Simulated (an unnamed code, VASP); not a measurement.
Two plane-wave programs on InSb

Contents of INCAR:

```
PREC = Accurate
ENCUT = 520
EDIFF = 1E-7
ISMEAR = -1
SIGMA = 0.02
LREAL = False
LASPH = True
NELM = 80
ALGO = Normal
ISIF = 2
LWAVE = False
LCHARG = True
GGA = PE
LELF = True
LVHAR = True
NBANDS = 16
```

The input KPOINTS:

```
regular mesh
0
Gamma
  6 6 6
```

POSCAR

```
InSb
1.0
    0.0327951302      3.2795130175      3.2795130175
    3.2795130175      0.0327951302      3.2795130175
    3.2795130175      3.2795130175      0.0327951302
In Sb
1 1
Direct
    0.0007748640      0.0007748640      0.0007748640
    0.2492251360      0.2492251360      0.2492251360
```

Input for the unnamed code:

```yaml
crystal:
  lattice:
    - [0.0327951302, 3.2795130175, 3.2795130175]
    - [3.2795130175, 0.0327951302, 3.2795130175]
    - [3.2795130175, 3.2795130175, 0.0327951302]
  atoms:
    - { symbol: In, position: [0.000774864, 0.000774864, 0.000774864] }
    - { symbol: Sb, position: [0.249225136, 0.249225136, 0.249225136] }
kpoints:
  mp_grid: { grid: [6, 6, 6] }
  band_path:
    path:
      - [0.0, 0.0, 0.0]
      - [-0.5, -0.5, 0.0]
      - [-0.375, -0.375, 0.25]
      - [-0.375, 0.0, 0.375]
      - [0.0, 0.0, 0.5]
      - [-0.5, -0.25, 0.25]
      - [-0.014486, -0.014486, -0.014486]
    npoints: 1
hamiltonian:
  xc: pbe
scf:
  occupations: { method: fermi_dirac, width: 0.02 }
  n_extra_bands: 4
output:
  forces: true
  stress: true
  eigenvalues: true
  write_density: true
  write_potential: true
  elf: true
  volumetric_format: npy
```

Change from the starting cell: epitaxial_111 strain -1.0%.

Alike in both runs: task single point; functional PBE; k mesh 6 × 6 × 6; occupations fermi-dirac, width 0.02 eV; no spin polarisation.

|  | VASP | unnamed code |
| --- | --- | --- |
| version | VASP 6.6.1 | unnamed code |
| potentials or method | VASP PAW PBE potentials, release 64 (In_d, Sb) | plane waves, PAW |
| plane-wave cutoff (eV) | 520 | 420 |
| valence electrons in the cell | 18 | 28 |

```csv
,VASP,unnamed code,unnamed code less VASP
pressure (GPa),2.1,2.1,+0.02
"traceless stress, the component that is largest in VASP (GPa)",-0.28,-0.28,0.000
rms of the force components (eV/Å),0.013,0.013,+0.0001
```

Atom by atom the forces differ by 0.000 eV/Å (rms over components). With one functional, cell and mesh, what is left measures potentials, basis and numerics. VASP's potentials hold 18 valence electrons a cell and the unnamed code's 28, so a difference there can come from the potentials and not from the codes.

Spin-orbit coupling is off throughout.

How long it took:

|  | unnamed code | VASP |
| --- | --- | --- |
| wall time | 2.3 s | not given |
| run on | 2 threads | 1 core |
| processor | AMD EPYC 7R13 (Zen 3) | Intel Xeon Platinum 8259CL (Skylake/Cascade Lake) |
| launch command | `dft run input.yaml --threads 2 --pin off --max-ram 29491MiB --backend cpu --events-out ev --progress --plain --runs-dir out` | `mpirun -np 1 vasp_std > vasp.out` |

Each time is that of a single run on a shared host, so it is rough. A run may also have computed things that aren't shown. The unnamed code was a development build.
